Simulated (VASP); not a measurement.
# Ge (P6_3/mmc) in VASP: notebook, part 2 of 2

VASP 6.6.1.

### 4 Single point, r2SCAN

This run uses another cell than the first one, of 22.26 Å³/atom.

The input, POSCAR:

```
Ge
1.0
    3.9639912520      0.0000000000      0.0000000000
   -1.9819956260      3.4329170951      0.0000000000
    0.0000000000      0.0000000000      6.5439184200
Ge
4
Direct
    0.6666666667      0.3333333333      0.0629010000
    0.3333333333      0.6666666667      0.5629010000
    0.6666666667      0.3333333333      0.4370990000
    0.3333333333      0.6666666667      0.9370990000
```

The input, INCAR.step1:

```
SYSTEM = Ge
ALGO     = Normal         ! electronic algorithm
EDIFF    = 1E-4           ! SCF threshold, eV
ENCUT    = 520            ! plane-wave cutoff, eV
GGA      = PE             ! functional
ISMEAR   = 1              ! smearing method
LASPH    = .True.         ! aspherical terms in the spheres
LCHARG   = .False.        ! write CHGCAR
LREAL    = .False.        ! projectors in reciprocal space
LWAVE    = .True.         ! write WAVECAR
NBANDS   = 36             ! bands
NELM     = 80             ! most SCF steps
PREC     = Accurate       ! precision mode
SIGMA    = 0.1            ! smearing width, eV
```

The input, INCAR.step2:

```
SYSTEM = Ge
ALGO     = Normal         ! electronic algorithm
EDIFF    = 1E-6           ! SCF threshold, eV
ENCUT    = 520            ! plane-wave cutoff, eV
ISIF     = 2              ! what is computed and relaxed
ISMEAR   = 1              ! smearing method
ISTART   = 1            
LASPH    = .True.         ! aspherical terms in the spheres
LCHARG   = .False.        ! write CHGCAR
LMIXTAU  = .True.       
LREAL    = .False.        ! projectors in reciprocal space
LWAVE    = .False.        ! write WAVECAR
METAGGA  = R2SCAN         ! meta-GGA
NBANDS   = 36             ! bands
NELM     = 80             ! most SCF steps
PREC     = Accurate       ! precision mode
SIGMA    = 0.1            ! smearing width, eV
```

The input, KPOINTS:

```
k-points
0
Gamma
  7 7 4
  0 0 0
```

Potentials or basis: VASP PAW PBE potentials, release 64 (Ge_d).

Command:

```bash
> cat potpaw_PBE.64/Ge_d/POTCAR > POTCAR
> cp INCAR.step1 INCAR
> mpirun -np 1 vasp_std > vasp.out
> cp INCAR.step2 INCAR
> mpirun -np 1 vasp_std > vasp.out
```

OUTCAR:

```text
SYSTEM = Ge
   EDIFF = 1E-6
   ENCUT = 520
   ISIF = 2
   ISMEAR = 1
   ISTART = 1
   LASPH = .True.
   LREAL = .False.
   METAGGA = R2SCAN
   NELM = 80
   PREC = Accurate

 ion  position               nearest neighbor table
   1  0.667  0.333  0.063-   4 2.43   4 2.43   4 2.43   3 2.45
   2  0.333  0.667  0.563-   3 2.43   3 2.43   3 2.43   4 2.45
   3  0.667  0.333  0.437-   2 2.43   2 2.43   2 2.43   1 2.45
   4  0.333  0.667  0.937-   1 2.43   1 2.43   1 2.43   2 2.45

  LATTYP: Found a hexagonal cell.
 ALAT       =     3.9639912520
 C/A-ratio  =     1.6508407824

  Lattice vectors:

 A1 = (   3.9639912520,   0.0000000000,   0.0000000000)
 A2 = (  -1.9819956260,   3.4329170951,   0.0000000000)
 A3 = (   0.0000000000,   0.0000000000,   6.5439184200)

Analysis of symmetry for initial positions (statically):
=====================================================================
 Subroutine PRICEL returns:
 Original cell was already a primitive cell.

 Routine SETGRP: Setting up the symmetry group for a
 hexagonal supercell.

 Subroutine GETGRP returns: Found 24 space group operations
 (whereof 12 operations were pure point group operations)
 out of a pool of 24 trial point group operations.

The static configuration has the point symmetry D_3d.
 The point group associated with its full space group is D_6h.

Analysis of symmetry for dynamics (positions and initial velocities):
=====================================================================
 Subroutine PRICEL returns:
 Original cell was already a primitive cell.

 Routine SETGRP: Setting up the symmetry group for a
 hexagonal supercell.

 Subroutine GETGRP returns: Found 24 space group operations
 (whereof 12 operations were pure point group operations)
 out of a pool of 24 trial point group operations.

The dynamic configuration has the point symmetry D_3d.
 The point group associated with its full space group is D_6h.

 Subroutine INISYM returns: Found 24 space group operations
 (whereof 12 operations are pure point group operations),
 and found     1 'primitive' translations

----------------------------------------------------------------------------------------

                                     Primitive cell

  volume of cell :      89.0500

  direct lattice vectors                    reciprocal lattice vectors
     3.963991252  0.000000000  0.000000000     0.252270991  0.145648726  0.000000000
    -1.981995626  3.432917095  0.000000000     0.000000000  0.291297451  0.000000000
     0.000000000  0.000000000  6.543918420     0.000000000  0.000000000  0.152813641

  length of vectors
     3.963991252  3.963991226  6.543918420     0.291297449  0.291297451  0.152813641

  position of ions in fractional coordinates (direct lattice)
     0.666666667  0.333333333  0.062901000
     0.333333333  0.666666667  0.562901000
     0.666666667  0.333333333  0.437099000
     0.333333333  0.666666667  0.937099000

  ion indices of the primitive-cell ions
   primitive index   ion index
                 1           1
                 2           2
                 3           3
                 4           4

----------------------------------------------------------------------------------------

 KPOINTS: k-points

Automatic generation of k-mesh.
 Grid dimensions read from file:
 generate k-points for:    7    7    4

 Generating k-lattice:

  Cartesian coordinates                     Fractional coordinates (reciprocal lattice)
     0.036038713  0.020806961  0.000000000     0.142857143  0.000000000  0.000000000
     0.000000000  0.041613922  0.000000000     0.000000000  0.142857143  0.000000000
     0.000000000  0.000000000  0.038203410     0.000000000  0.000000000  0.250000000

  Length of vectors
     0.041613921  0.041613922  0.038203410

  Shift w.r.t. Gamma in fractional coordinates (k-lattice)
     0.000000000  0.000000000  0.000000000

 Subroutine IBZKPT returns following result:
 ===========================================

 Found     24 irreducible k-points:

 Following reciprocal coordinates:
            Coordinates               Weight
  0.000000  0.000000  0.000000      1.000000
  0.142857  0.000000  0.000000      6.000000
  0.285714  0.000000  0.000000      6.000000
  0.428571  0.000000  0.000000      6.000000
  0.142857  0.142857  0.000000      6.000000
  0.285714  0.142857  0.000000     12.000000
[... 16 lines left out ...]
  0.428571  0.142857  0.500000      6.000000
  0.285714  0.285714  0.500000      6.000000
   k-points           NKPTS =     24   k-points in BZ     NKDIM =     24   number of bands    NBANDS=     36
   number of dos      NEDOS =    301   number of ions     NIONS =      4
   total plane-waves  NPLWV =  45000
   dimension x,y,z NGX =    30 NGY =   30 NGZ =   50
   dimension x,y,z NGXF=    60 NGYF=   60 NGZF=  100
   ions per type =               4
   NGX,Y,Z   is equivalent  to a cutoff of  12.58, 12.58, 12.70 a.u.
   NGXF,Y,Z  is equivalent  to a cutoff of  25.16, 25.16, 25.40 a.u.
 SYSTEM =  Ge
   PREC   = accura    normal or accurate (medium, high low for compatibility)
   ISTART =      1    job   : 0-new  1-cont  2-samecut
   ICHARG =      0    charge: 1-file 2-atom 10-const
   ISPIN  =      1    spin polarized calculation?
   LNONCOLLINEAR =      F non collinear calculations
   LSORBIT =      F    spin-orbit coupling
   LASPH  =      T    aspherical Exc in radial PAW
   ENCUT  =  520.0 eV  38.22 Ry    6.18 a.u.   7.37  7.37 12.17*2*pi/ulx,y,z
   NELM   =     80;   NELMIN=  2; NELMDL=  0     # of ELM steps
   EDIFF  = 0.1E-05   stopping-criterion for ELM
   LREAL  =      F    real-space projection
   EDIFFG = 0.1E-04   stopping-criterion for IOM
   NSW    =      0    number of steps for IOM
   IBRION =     -1    ionic relax: 0-MD 1-quasi-New 2-CG
   NFREE  =      0    steps in history (QN), initial steepest desc. (CG)
   ISIF   =      2    stress and relaxation
   ISYM   =      2    0-nonsym 1-usesym 2-fastsym
   POTIM  = 0.5000    time-step for ionic-motion
   TEBEG  =    0.0;   TEEND  =   0.0 temperature during run
   PSTRESS=    0.0 pullay stress
   NELECT =      56.0000    total number of electrons
   NUPDOWN=      -1.0000    fix difference up-down
   EMIN   =  10.00;   EMAX   =-10.00  energy-range for DOS
   EFERMI =   0.00;   METHOD = LEGACY
   ISMEAR =     1;   SIGMA  =   0.10  broadening in eV -4-tet -1-fermi 0-gaus
   EFERMI_NEDOS =   21; number of points for ismear=-14 and -15
   IALGO  =     38    algorithm
   IMIX   =      4    mixing-type and parameters
     AMIX     =   0.40;   BMIX     =  1.00
     AMIX_MAG =   1.60;   BMIX_MAG =  1.00
  volume/ion in A,a.u.               =      22.26       150.23
  Fermi-wavevector in a.u.,A,eV,Ry     =   1.402575  2.650483 26.765622  1.967218
  Thomas-Fermi vector in A             =   2.525323
   LORBIT       =      0    0 simple, 1 ext, 2 COOP (PROOUT), +10 PAW based schemes
   METAGGA = R2SCAN    functional components
   LHFCALC =     F    Hartree Fock is set to
   AEXX    =    0.0000 exact exchange contribution
   IVDW    =     0    specifies the selected vdW correction
   LEPSILON=     F    determine dielectric tensor
   LRPA    =     F    only Hartree local field effects (RPA)
 non-spin polarized calculation
 Methfessel and Paxton  Order N= 1 SIGMA  =   0.10
  energy-cutoff  :      520.00
  volume of cell :       89.05
 maximum number of plane-waves:      2436
 NGX is ok and might be reduce to    30

 number of electron      56.0000041 magnetization

 Free energy of the ion-electron system (eV)
  ---------------------------------------------------
  ext. energy  EPLUGINS =         0.00000000
  ---------------------------------------------------
  free energy    TOTEN  =       -55.38795142 eV

  energy without entropy =      -55.38792718  energy(sigma->0) =      -55.38794334

 E-fermi :   5.2253     XC(G=0): -10.9017

 val. band max:        5.1547803229   @ k =   0.0000   0.0000   0.0000
 cond. band min:       5.2858809339   @ k =   0.0000   0.0000   0.0000
 fundamental gap:      0.1311006110
 Fermi energy:         5.2252951346

 k-point     1 :       0.0000    0.0000    0.0000
  band No.  band energies     occupation
      1     -20.5904      2.00000
      2     -20.5904      2.00000
      3     -20.5493      2.00000
      4     -20.5473      2.00000
      5     -20.5472      2.00000
      6     -20.5354      2.00000
[... 925 lines left out ...]
     35      11.6136      0.00000
     36      11.6136      0.00000

------------------------ aborting loop because EDIFF is reached ----------------------------------------

  FORCE on cell =-STRESS in cart. coord.  units (eV):
  Direction    XX          YY          ZZ          XY          YZ          ZX
  --------------------------------------------------------------------------------------
  -------------------------------------------------------------------------------------
  Total        1.0457602      1.0457602      1.0490636      0.0000000     -0.0000000      0.0000000
  in kB       18.8151984     18.8151981     18.8746341      0.0000000     -0.0000000      0.0000000
  external PRESSURE =      18.8350102 kB  Pullay stress =       0.0000000 kB

 VOLUME and BASIS-vectors are now :
 -----------------------------------------------------------------------------
  energy-cutoff  :      520.00
  volume of cell :       89.05
      direct lattice vectors                 reciprocal lattice vectors
     3.963991252  0.000000000  0.000000000     0.252270991  0.145648726  0.000000000
    -1.981995626  3.432917095  0.000000000     0.000000000  0.291297451  0.000000000
     0.000000000  0.000000000  6.543918420     0.000000000  0.000000000  0.152813641

 POSITION                                       TOTAL-FORCE (eV/Angst)
 -----------------------------------------------------------------------------------
      1.98200      1.14431      0.41162         0.000000     -0.000000      0.015599
     -0.00000      2.28861      3.68358         0.000000      0.000000      0.015599
      1.98200      1.14431      2.86034        -0.000000     -0.000000     -0.015599
     -0.00000      2.28861      6.13230        -0.000000      0.000000     -0.015599
 -----------------------------------------------------------------------------------
    total drift:                               -0.000000      0.000000      0.000000

  FREE ENERGIE OF THE ION-ELECTRON SYSTEM (eV)
  ---------------------------------------------------
  free  energy   TOTEN  =       -55.3879514228 eV

  energy  without entropy=      -55.3879271838  energy(sigma->0) =      -55.38794334
```

It took 2.3 min on 1 thread of Intel Xeon Platinum 8488C (Sapphire Rapids), shared host; peak memory 0.23 GiB.

What came out:

* Free energy: -55.3880 eV
* Pressure: 1.9 GPa
* Largest force: 0.016 eV/Å
* Band gap on the k mesh: 0.13 eV

Forces on the atoms (eV/Å):
```
Ge   0.000  0.000  0.016
Ge   0.000  0.000  0.016
Ge   0.000  0.000 -0.016
Ge   0.000  0.000 -0.016
```

Levels at points of the mesh, in eV from the valence-band top:
```tsv
k point	band 26	band 27	band 28	band 29	band 30	band 31
(0.00, 0.00, 0.00)	-0.30	0.00	0.00	0.13	0.48	2.29
(0.00, 0.00, 0.50)	-1.06	-1.06	-1.06	0.93	0.93	3.48
```

Caveat: the PAW data sets were made with another functional, which shifts forces and pressure a little.

### 5 Single point, r2SCAN

This run uses another cell than the first one, of 22.83 Å³/atom.

The input, POSCAR:

```
Ge
1.0
    3.9975860000      0.0000000000      0.0000000000
   -1.9987930000      3.4620110000      0.0000000000
    0.0000000000      0.0000000000      6.5993780000
Ge
4
Direct
    0.6666666667      0.3333333333      0.0629010000
    0.3333333333      0.6666666667      0.5629010000
    0.6666666667      0.3333333333      0.4370990000
    0.3333333333      0.6666666667      0.9370990000
```

The input, INCAR.step1:

```
  PREC = Accurate
  ENCUT = 520
  ISMEAR = 1
  SIGMA = 0.1
  LREAL = F
  LASPH = T
  NELM = 80
  NBANDS = 36
  GGA = PE
  ALGO = Normal
  EDIFF = 1E-4
  LWAVE = T
  LCHARG = F
```

The input, INCAR.step2:

```
  PREC = Accurate
  ENCUT = 520
  EDIFF = 1E-6
  ISMEAR = 1
  SIGMA = 0.1
  LREAL = F
  LASPH = T
  NELM = 80
  ALGO = Normal
  ISIF = 2
  LWAVE = F
  LCHARG = T
  METAGGA = R2SCAN
  LMIXTAU = T
  LELF = T
  LVHAR = T
  NBANDS = 36
  ISTART = 1
```

The input, KPOINTS:

```
regular mesh
0
Gamma
  7 7 4
```

Command:

```bash
> cat potpaw_PBE.64/Ge_d/POTCAR > POTCAR
> cp INCAR.step1 INCAR
> mpirun -np 1 vasp_std > vasp.out
> cp INCAR.step2 INCAR
> mpirun -np 1 vasp_std > vasp.out
```

Wall time 2.8 min (1 thread of Intel Xeon Platinum 8488C (Sapphire Rapids), shared host); peak memory 0.23 GiB.

It converged, with:

| Item | Value |
| --- | --- |
| Free energy | -55.4023 eV |
| Pressure | 0.0 GPa |
| Largest force | 0.009 eV/Å |
| Band gap on the k mesh | 0.06 eV |

Forces in eV/Å, atoms in the order of the input:
```
Ge   0.000  0.000  0.009
Ge   0.000  0.000  0.009
Ge   0.000  0.000 -0.009
Ge   0.000  0.000 -0.009
```

Stress tensor (GPa, compression positive):
```
 0.01  0.00  0.00
 0.00  0.01  0.00
 0.00  0.00 -0.07
```

Levels at points of the mesh, in eV from the valence-band top:
| k point | band 26 | band 27 | band 28 | band 29 | band 30 | band 31 |
| --- | --- | --- | --- | --- | --- | --- |
| (0.00, 0.00, 0.00) | -0.29 | 0.00 | 0.00 | 0.06 | 0.24 | 2.30 |
| (0.00, 0.00, 0.50) | -1.03 | -1.03 | -1.03 | 0.85 | 0.85 | 3.46 |

Caveat: the PAW data sets were made with another functional, which shifts forces and pressure a little. A k mesh can miss the band edges.

### 6 Summary

```csv
cell,smearing,gap on the mesh (eV),pressure (GPa),largest force (eV/Å)
"a = 3.860, b = 3.860, c = 6.372 Å, angles 90.0, 90.0, 120.0°, 4 atoms",methfessel-paxton 0.0558 eV,0.35,9.7,0.06
"a = 3.895, b = 3.895, c = 6.430 Å, angles 90.0, 90.0, 120.0°, 4 atoms",methfessel-paxton 0.0443 eV,0.27,6.7,0.05
"a = 3.964, b = 3.964, c = 6.544 Å, angles 90.0, 90.0, 120.0°, 4 atoms",methfessel-paxton 0.1 eV,0.13,1.9,0.02
"a = 3.998, b = 3.998, c = 6.599 Å, angles 90.0, 90.0, 120.0°, 4 atoms",methfessel-paxton 0.1 eV,0.06,0.0,0.01
```

Alike in all rows: task single point; level r2SCAN; potentials or basis VASP PAW PBE potentials, release 64 (Ge_d); no spin polarisation; k mesh 7 × 7 × 4; cutoff (eV) 520.

Caveats: the PAW data sets were made with another functional, which shifts forces and pressure a little; the cell stands under pressure (at least some runs).

Total energies depend on the potentials used, so only differences within one code and one set of settings carry meaning.
